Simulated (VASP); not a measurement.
Input of a VASP 6.6.1 run:

Contents of INCAR:

```
SYSTEM = SbOs
ALGO = Normal ; EDIFF = 1E-6
ENCUT = 600 ; GGA = PE
GGA_COMPAT = .False. ; ISIF = 2
ISMEAR = -1 ; LASPH = .True.
LCHARG = .False. ; LREAL = .False.
LWAVE = .False. ; NBANDS = 14
NELM = 120 ; PREC = Accurate
SIGMA = 0.05
```

File KPOINTS:

```
k-points
0
Gamma
  12 12 12
  0 0 0
```

POSCAR

```
SbOs
1.0
    3.1061737842      0.0000000000      0.0000000000
    0.0000000000      3.1061737842      0.0000000000
    0.0000000000      0.0000000000      3.1061737842
Os Sb
1 1
Direct
    0.0000000000      0.0000000000      0.0000000000
    0.5000000000      0.5000000000      0.5000000000
```

Potentials or basis: VASP PAW PBE potentials, release 64 (Os, Sb).

The run is started by

```sh
$ cat potpaw_PBE.64/Os/POTCAR potpaw_PBE.64/Sb/POTCAR > POTCAR
$ mpirun -np 1 vasp_std > vasp.out
```

(1) Predict the band gap on the k mesh.

(2) What does it give for the pressure?

Results:

(1) zero (an odd number of electrons rules out a gap without spin polarisation).

(2) 49.7 GPa.

Caveat: the cell stands under pressure; spin-orbit coupling is left out, which moves the levels of the heavy elements; an odd number of electrons without spin polarisation forces a metal; a magnetic or distorted state may lie lower.

Timing: the PBE single point behind this (2 atoms in its input) took 62 s (wall time) on one MPI rank of AMD EPYC (Zen 3). The host was shared with other jobs.
